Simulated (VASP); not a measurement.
# SnSeS in VASP: single point with PBE

Aim: the single point of SnSeS with PBE.

Program: VASP 6.6.1. These are calculated values, not measurements. Logs are shortened: lines on timing, memory, paths and dates and some standing lists are left out, and cuts for length are marked.

**1. The cell of the first run**

The cell holds a slab with vacuum, 3 atoms: a = 3.705 Å, b = 3.705 Å, c = 30.430 Å, α = 90.00°, β = 90.00°, γ = 120.00°.

**2. Single point, PBE**

File INCAR:

```
PREC = Accurate
ENCUT = 400
EDIFF = 1E-6
ISMEAR = -1
SIGMA = 0.05
LREAL = F
LASPH = T
NELM = 120
ALGO = Normal
ISIF = 2
LWAVE = F
LCHARG = F
LDIPOL = T
IDIPOL = 3
DIPOL = 0.5 0.5 0.361
GGA = PE
NBANDS = 20
GGA_COMPAT = F
NELMDL = -8
```

File KPOINTS:

```
Automatic mesh
0
Gamma
  12 12 1
```

File POSCAR:

```
SnSeS
1.0
    3.7052315074      0.0000000000      0.0000000000
   -1.8526157537      3.2088246123      0.0000000000
    0.0000000000      0.0000000000     30.4303999960
Sn S Se
1 1 1
Direct
    0.0000000000      0.0000000000      0.3632736216
    0.3333333333      0.6666666667      0.4154632436
    0.3333333333      0.6666666667      0.3057050088
```

Potentials or basis: VASP PAW PBE potentials, release 64 (Sn_d, S, Se).

Run with:

```sh
> cat potpaw_PBE.64/Sn_d/POTCAR potpaw_PBE.64/S/POTCAR potpaw_PBE.64/Se/POTCAR > POTCAR
> mpirun -np 1 vasp_std > vasp.out
```

OUTCAR:

```text
PREC = Accurate
   ENCUT = 400
   EDIFF = 1E-6
   ISMEAR = -1
   LREAL = F
   LASPH = T
   NELM = 120
   ISIF = 2
   GGA = PE
   NELMDL = -8

 ion  position               nearest neighbor table
   1  0.000  0.000  0.363-   2 2.66   2 2.66   2 2.66   3 2.76   3 2.76   3 2.76
   2  0.333  0.667  0.415-   1 2.66   1 2.66   1 2.66
   3  0.333  0.667  0.306-   1 2.76   1 2.76   1 2.76

  LATTYP: Found a hexagonal cell.
 ALAT       =     3.7052315074
 C/A-ratio  =     8.2128201531

  Lattice vectors:

 A1 = (   3.7052315074,   0.0000000000,   0.0000000000)
 A2 = (  -1.8526157537,   3.2088246123,   0.0000000000)
 A3 = (   0.0000000000,   0.0000000000,  30.4303999960)

Analysis of symmetry for initial positions (statically):
=====================================================================
 Subroutine PRICEL returns:
 Original cell was already a primitive cell.

 Routine SETGRP: Setting up the symmetry group for a
 hexagonal supercell.

 Subroutine GETGRP returns: Found  6 space group operations
 (whereof  6 operations were pure point group operations)
 out of a pool of 24 trial point group operations.

The static configuration has the point symmetry C_3v.

Analysis of symmetry for dynamics (positions and initial velocities):
=====================================================================
 Subroutine PRICEL returns:
 Original cell was already a primitive cell.

 Routine SETGRP: Setting up the symmetry group for a
 hexagonal supercell.

 Subroutine GETGRP returns: Found  6 space group operations
 (whereof  6 operations were pure point group operations)
 out of a pool of 24 trial point group operations.

The dynamic configuration has the point symmetry C_3v.

 Subroutine INISYM returns: Found  6 space group operations
 (whereof  6 operations are pure point group operations),
 and found     1 'primitive' translations

----------------------------------------------------------------------------------------

                                     Primitive cell

  volume of cell :     361.8004

  direct lattice vectors                    reciprocal lattice vectors
     3.705231507  0.000000000  0.000000000     0.269888669  0.155820296  0.000000000
    -1.852615754  3.208824612  0.000000000     0.000000000  0.311640591  0.000000000
     0.000000000  0.000000000 30.430399996     0.000000000  0.000000000  0.032861875

  length of vectors
     3.705231507  3.705231507 30.430399996     0.311640591  0.311640591  0.032861875

  position of ions in fractional coordinates (direct lattice)
     0.000000000  0.000000000  0.363273622
     0.333333333  0.666666667  0.415463244
     0.333333333  0.666666667  0.305705009

  ion indices of the primitive-cell ions
   primitive index   ion index
                 1           1
                 2           2
                 3           3

----------------------------------------------------------------------------------------

 KPOINTS: Automatic mesh

Automatic generation of k-mesh.
 Grid dimensions read from file:
 generate k-points for:   12   12    1

 Generating k-lattice:

  Cartesian coordinates                     Fractional coordinates (reciprocal lattice)
     0.022490722  0.012985025  0.000000000     0.083333333  0.000000000  0.000000000
     0.000000000  0.025970049  0.000000000     0.000000000  0.083333333  0.000000000
     0.000000000  0.000000000  0.032861875     0.000000000  0.000000000  1.000000000

  Length of vectors
     0.025970049  0.025970049  0.032861875

  Shift w.r.t. Gamma in fractional coordinates (k-lattice)
     0.000000000  0.000000000  0.000000000

 Subroutine IBZKPT returns following result:
 ===========================================

 Found     19 irreducible k-points:

 Following reciprocal coordinates:
            Coordinates               Weight
  0.000000  0.000000  0.000000      1.000000
  0.083333  0.000000  0.000000      6.000000
  0.166667 -0.000000  0.000000      6.000000
  0.250000  0.000000  0.000000      6.000000
  0.333333  0.000000  0.000000      6.000000
  0.416667  0.000000  0.000000      6.000000
[... 11 lines left out ...]
  0.333333  0.250000  0.000000     12.000000
  0.333333  0.333333  0.000000      2.000000
   k-points           NKPTS =     19   k-points in BZ     NKDIM =     19   number of bands    NBANDS=     20
   number of dos      NEDOS =    301   number of ions     NIONS =      3
   total plane-waves  NPLWV = 115200
   dimension x,y,z NGX =    24 NGY =   24 NGZ =  200
   dimension x,y,z NGXF=    48 NGYF=   48 NGZF=  400
   ions per type =               1   1   1
   NGX,Y,Z   is equivalent  to a cutoff of  10.77, 10.77, 10.93 a.u.
   NGXF,Y,Z  is equivalent  to a cutoff of  21.54, 21.54, 21.85 a.u.
 SYSTEM =  unknown system
   PREC   = accura    normal or accurate (medium, high low for compatibility)
   ISTART =      0    job   : 0-new  1-cont  2-samecut
   ICHARG =      2    charge: 1-file 2-atom 10-const
   ISPIN  =      1    spin polarized calculation?
   LNONCOLLINEAR =      F non collinear calculations
   LSORBIT =      F    spin-orbit coupling
   LASPH  =      T    aspherical Exc in radial PAW
   ENCUT  =  400.0 eV  29.40 Ry    5.42 a.u.   6.04  6.04 49.62*2*pi/ulx,y,z
   NELM   =    120;   NELMIN=  2; NELMDL= -8     # of ELM steps
   EDIFF  = 0.1E-05   stopping-criterion for ELM
   LREAL  =      F    real-space projection
   EDIFFG = 0.1E-04   stopping-criterion for IOM
   NSW    =      0    number of steps for IOM
   IBRION =     -1    ionic relax: 0-MD 1-quasi-New 2-CG
   NFREE  =      0    steps in history (QN), initial steepest desc. (CG)
   ISIF   =      2    stress and relaxation
   ISYM   =      2    0-nonsym 1-usesym 2-fastsym
   POTIM  = 0.5000    time-step for ionic-motion
   TEBEG  =    0.0;   TEEND  =   0.0 temperature during run
   PSTRESS=    0.0 pullay stress
   NELECT =      26.0000    total number of electrons
   NUPDOWN=      -1.0000    fix difference up-down
   EMIN   =  10.00;   EMAX   =-10.00  energy-range for DOS
   EFERMI =   0.00;   METHOD = LEGACY
   ISMEAR =    -1;   SIGMA  =   0.05  broadening in eV -4-tet -1-fermi 0-gaus
   EFERMI_NEDOS =   21; number of points for ismear=-14 and -15
   IALGO  =     38    algorithm
   IMIX   =      4    mixing-type and parameters
     AMIX     =   0.40;   BMIX     =  1.00
     AMIX_MAG =   1.60;   BMIX_MAG =  1.00
  volume/ion in A,a.u.               =     120.60       813.85
  Fermi-wavevector in a.u.,A,eV,Ry     =   0.680628  1.286200  6.302954  0.463254
  Thomas-Fermi vector in A             =   1.759174
   LORBIT       =      0    0 simple, 1 ext, 2 COOP (PROOUT), +10 PAW based schemes
   GGA     = PE    functional components
   LHFCALC =     F    Hartree Fock is set to
   AEXX    =    0.0000 exact exchange contribution
   IVDW    =     0    specifies the selected vdW correction
   LEPSILON=     F    determine dielectric tensor
   LRPA    =     F    only Hartree local field effects (RPA)
 non-spin polarized calculation
  energy-cutoff  :      400.00
  volume of cell :      361.80
 maximum number of plane-waves:      6666
   NGX = 13   NGY = 13   NGZ = 99

 dipolmoment           0.000000      0.000000     -0.000001 electrons x Angstroem

 number of electron      26.0000014 magnetization

 dipolmoment           0.000000      0.000000      0.022631 electrons x Angstroem

 Free energy of the ion-electron system (eV)
  ---------------------------------------------------
  ext. energy  EPLUGINS =         0.00000000
  ---------------------------------------------------
  free energy    TOTEN  =       -11.68659772 eV

  energy without entropy =      -11.68422567  energy(sigma->0) =      -11.68541170

 E-fermi :  -3.5486     XC(G=0):  -2.3126

 val. band max:       -3.6414900603   @ k =   0.0000   0.0000   0.0000
 cond. band min:      -3.4601556665   @ k =   0.5000   0.0000   0.0000
 fundamental gap:      0.1813343939
 Fermi energy:        -3.5485854396

 k-point     1 :       0.0000    0.0000    0.0000
  band No.  band energies     occupation
      1     -25.4440      2.00000
      2     -25.4440      2.00000
      3     -25.3589      2.00000
      4     -25.3491      2.00000
      5     -25.3491      2.00000
      6     -17.5560      2.00000
[... 12 lines left out ...]
     19       1.9896      0.00000
     20       2.1854      0.00000

 k-point     2 :       0.0833    0.0000    0.0000
  band No.  band energies     occupation
      1     -25.4452      2.00000
      2     -25.4398      2.00000
      3     -25.3565      2.00000
      4     -25.3528      2.00000
      5     -25.3498      2.00000
      6     -17.4854      2.00000
[... 12 lines left out ...]
     19       2.0811      0.00000
     20       2.2858      0.00000

 k-point     3 :       0.1667   -0.0000    0.0000
  band No.  band energies     occupation
      1     -25.4488      2.00000
      2     -25.4282      2.00000
      3     -25.3631      2.00000
      4     -25.3516      2.00000
      5     -25.3495      2.00000
      6     -17.2804      2.00000
[... 12 lines left out ...]
     19       2.3171      0.00000
     20       2.5746      0.00000

 k-point     4 :       0.2500    0.0000    0.0000
  band No.  band energies     occupation
      1     -25.4542      2.00000
      2     -25.4123      2.00000
      3     -25.3768      2.00000
      4     -25.3541      2.00000
      5     -25.3396      2.00000
      6     -16.9645      2.00000
[... 12 lines left out ...]
     19       2.6818      0.00000
     20       3.0562      0.00000

 k-point     5 :       0.3333    0.0000    0.0000
  band No.  band energies     occupation
      1     -25.4600      2.00000
      2     -25.3964      2.00000
      3     -25.3904      2.00000
      4     -25.3567      2.00000
      5     -25.3294      2.00000
      6     -16.5902      2.00000
[... 12 lines left out ...]
     19       3.1930      0.00000
     20       3.7364      0.00000

 k-point     6 :       0.4167    0.0000    0.0000
  band No.  band energies     occupation
      1     -25.4645      2.00000
      2     -25.4003      2.00000
      3     -25.3846      2.00000
      4     -25.3585      2.00000
      5     -25.3218      2.00000
      6     -16.2595      2.00000
[... 12 lines left out ...]
     19       3.5380      0.00000
     20       4.5245      0.00000

 k-point     7 :       0.5000    0.0000    0.0000
  band No.  band energies     occupation
      1     -25.4662      2.00000
      2     -25.4038      2.00000
      3     -25.3803      2.00000
      4     -25.3592      2.00000
      5     -25.3190      2.00000
      6     -16.1207      2.00000
[... 12 lines left out ...]
     19       3.8488      0.00000
     20       4.9021      0.00000
[... 162 lines left out ...]
 k-point    15 :       0.3333    0.1667    0.0000
  band No.  band energies     occupation
      1     -25.4509      2.00000
      2     -25.3982      2.00000
      3     -25.3939      2.00000
      4     -25.3648      2.00000
      5     -25.3210      2.00000
      6     -16.1436      2.00000
[... 12 lines left out ...]
     19       3.8742      0.00000
     20       4.7476      0.00000

 k-point    16 :       0.4167    0.1667    0.0000
  band No.  band energies     occupation
      1     -25.4513      2.00000
      2     -25.4007      2.00000
      3     -25.3907      2.00000
      4     -25.3660      2.00000
      5     -25.3193      2.00000
      6     -16.0201      2.00000
[... 12 lines left out ...]
     19       4.0571      0.00000
     20       5.0117      0.00000

 k-point    17 :       0.2500    0.2500    0.0000
  band No.  band energies     occupation
      1     -25.4436      2.00000
      2     -25.4009      2.00000
      3     -25.3957      2.00000
      4     -25.3672      2.00000
      5     -25.3216      2.00000
      6     -16.1511      2.00000
[... 12 lines left out ...]
     19       3.9063      0.00000
     20       4.4445      0.00000

 k-point    18 :       0.3333    0.2500    0.0000
  band No.  band energies     occupation
      1     -25.4386      2.00000
      2     -25.4007      2.00000
      3     -25.3977      2.00000
      4     -25.3710      2.00000
      5     -25.3197      2.00000
      6     -15.9609      2.00000
[... 12 lines left out ...]
     19       4.4739      0.00000
     20       5.0226      0.00000

 k-point    19 :       0.3333    0.3333    0.0000
  band No.  band energies     occupation
      1     -25.4309      2.00000
      2     -25.4059      2.00000
      3     -25.3969      2.00000
      4     -25.3740      2.00000
      5     -25.3195      2.00000
      6     -15.8911      2.00000
[... 12 lines left out ...]
     19       4.6950      0.00000
     20       4.8392      0.00000

------------------------ aborting loop because EDIFF is reached ----------------------------------------

 vacuum level on the upper side and lower side of the slab       (xc-potential included)         0.160        -0.177

  FORCE on cell =-STRESS in cart. coord.  units (eV):
  Direction    XX          YY          ZZ          XY          YZ          ZX
  --------------------------------------------------------------------------------------
  -------------------------------------------------------------------------------------
  Total       -0.0055404     -0.0055404     -0.0231673     -0.0000000      0.0000000      0.0000000
  in kB       -0.0245350     -0.0245350     -0.1025927     -0.0000000      0.0000000      0.0000000
  external PRESSURE =      -0.0505542 kB  Pullay stress =       0.0000000 kB

 VOLUME and BASIS-vectors are now :
 -----------------------------------------------------------------------------
  energy-cutoff  :      400.00
  volume of cell :      361.80
      direct lattice vectors                 reciprocal lattice vectors
     3.705231507  0.000000000  0.000000000     0.269888669  0.155820296  0.000000000
    -1.852615754  3.208824612  0.000000000     0.000000000  0.311640591  0.000000000
     0.000000000  0.000000000 30.430399996     0.000000000  0.000000000  0.032861875

 POSITION                                       TOTAL-FORCE (eV/Angst)
 -----------------------------------------------------------------------------------
      0.00000      0.00000     11.05456        -0.000000     -0.000000      0.017253
     -0.00000      2.13922     12.64271         0.000000      0.000000     -0.007770
     -0.00000      2.13922      9.30273         0.000000      0.000000     -0.009484
 -----------------------------------------------------------------------------------
    total drift:                                0.000000     -0.000000     -0.000196

  FREE ENERGIE OF THE ION-ELECTRON SYSTEM (eV)
  ---------------------------------------------------
  free  energy   TOTEN  =       -11.6865977201 eV

  energy  without entropy=      -11.6842256702  energy(sigma->0) =      -11.68541170

 vacuum level on the upper side and lower side of the slab         2.335         1.991
```

It took 3 min on 1 thread of Intel Xeon 8481C, shared host; peak memory 0.39 GiB.

What came out:

```yaml
Free_energy: -11.6866 eV
Largest_force: 0.017 eV/Å
Band_gap_on_the_k_mesh: 0.18 eV (least direct gap 0.56 eV)
```

Forces on the atoms (eV/Å):
```
Sn   0.000  0.000  0.017
S    0.000  0.000 -0.008
Se   0.000  0.000 -0.009
```

Caveat: semilocal functionals underestimate gaps, and a narrow one can read as zero; spin-orbit coupling is left out, which moves the levels of the heavy elements.
